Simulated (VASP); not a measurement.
## GdO: single point with LDA

The system is GdO.

```
Gd O
1.0
     3.11330    0.00000    0.00000
    -1.55665    2.69620    0.00000
     0.00000    0.00000    3.03843
Gd O
1 1
Direct
  0.00000 0.00000 0.00000
  0.66667 0.33333 0.50000
```

```yaml
Program: VASP 6.6.1
Task: single point
Functional: LDA
Potentials_or_basis: VASP PAW PBE potentials, release 64 (Gd, O)
Cutoff: 520 eV
k_mesh: 10 × 10 × 9
Occupations: fermi-dirac, width 0.05 eV
Spin: collinear spin, ferromagnetic start
Starting_moments: "[7.0, 0.0] μB"
Dipole_correction: no
Further_INCAR_settings: ALGO = Normal; EDIFF = 1e-06; NBANDS = 23
```

```json
{"Pressure": "17.5 GPa", "Net moment": "6.89 μB per cell", "Site moments": "Gd +6.68; O -0.01 μB", "Valence electrons inside the program's atomic spheres": "Gd 15.49; O 5.02"}
```

Stress tensor (GPa, compression positive):
```
19.08  0.00  0.00
 0.00 19.08  0.00
 0.00  0.00 14.37
```

Levels at points of the mesh, in eV from the Fermi level:
Spin up:
| k point | band 11 | band 12 | band 13 | band 14 | band 15 | band 16 | band 17 | band 18 | band 19 | band 20 |
| --- | --- | --- | --- | --- | --- | --- | --- | --- | --- | --- |
| (0.00, 0.00, 0.00) | -3.92 | -3.76 | -3.76 | -3.65 | -3.05 | -2.47 | 1.12 | 3.78 | 3.78 | 6.94 |
| (0.50, 0.00, 0.00) | -3.80 | -3.74 | -3.71 | -3.65 | -3.11 | -1.95 | 3.77 | 5.63 | 5.66 | 7.86 |
Spin down:
| k point | band 7 | band 8 | band 9 | band 10 | band 11 | band 12 |
| --- | --- | --- | --- | --- | --- | --- |
| (0.00, 0.00, 0.00) | -5.30 | -4.38 | -1.77 | -0.34 | 0.80 | 0.80 |
| (0.50, 0.00, 0.00) | -5.95 | -4.60 | -1.34 | 0.56 | 0.60 | 0.84 |

It took 87 s on 1 thread of AMD EPYC 9R45 (Zen 5), with other jobs on the host, peak memory 0.16 GiB.

Caveat: the PAW data sets were made with another functional, which shifts forces and pressure a little; spin-orbit coupling is left out, which moves the levels of the heavy elements; a cell with one magnetic atom can't hold antiferromagnetic order, which such compounds often take; without U or exact exchange the f levels are misplaced, which can close gaps and shift moments and volumes. With open d or f shells a metallic result of LDA can be an artefact of self-interaction; +U or a hybrid may open a gap.
